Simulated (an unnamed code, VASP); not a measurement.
SiO2: VASP beside the unnamed code

```
Si O
1.0
     4.23612    0.00000    0.00000
     0.00000    4.19376    0.00000
     0.00000    0.00000    2.69048
Si O
2 4
Cartesian
  2.1181 2.0969 1.3452
  0.0000 0.0000 0.0000
  2.9357 2.9063 0.0000
  0.8176 3.3843 1.3452
  1.3004 1.2874 0.0000
  3.4185 0.8095 1.3452
```

Change from the starting cell: strain -0.0100 x Voigt [0, 1, 0, 0, 0, 0], atoms carried along.

Alike in both runs: task single point; functional PBE; k mesh 6 × 6 × 8; occupations gaussian, width 0.05 eV; no spin polarisation.

```csv
,VASP,unnamed code
version,VASP 6.6.1,unnamed code
potentials or method,"VASP PAW PBE potentials, release 64 (Si, O)","scalar-relativistic, plane waves, PAW"
plane-wave cutoff (eV),520,420
valence electrons in the cell,32,32
```

```tsv
	VASP	unnamed code	unnamed code less VASP
gap on the k mesh at the Fermi level (eV)	5.18	5.19	+0.014
least direct gap on the mesh (eV)	5.18	5.19	+0.014
pressure (GPa)	3.0	2.8	-0.14
traceless stress, the component that is largest in VASP (GPa)	1.93	2.14	+0.209
rms of the force components (eV/Å)	0.059	0.051	-0.0078
```

Atom by atom the forces differ by 0.008 eV/Å (rms over components). The functional is the same, so the differences come from potentials, cutoffs and numerics.

Cost of the runs:

|  | VASP | unnamed code |
| --- | --- | --- |
| wall time | not given | 15 s |
| run on | 1 core | 1 thread |
| processor | Intel Xeon Platinum 8259CL (Skylake/Cascade Lake) | AMD EPYC 7571 |
| launch command | `mpirun -np 1 vasp_std > vasp.out` | `dft run input.yaml --threads 1 --pin off --max-ram 2560MiB --backend cpu --events-out ev --progress --plain --runs-dir out` |

Each time is that of a single run on a host shared with other jobs, which can slow it. A time includes anything else that the run computed. The unnamed code was a development build.
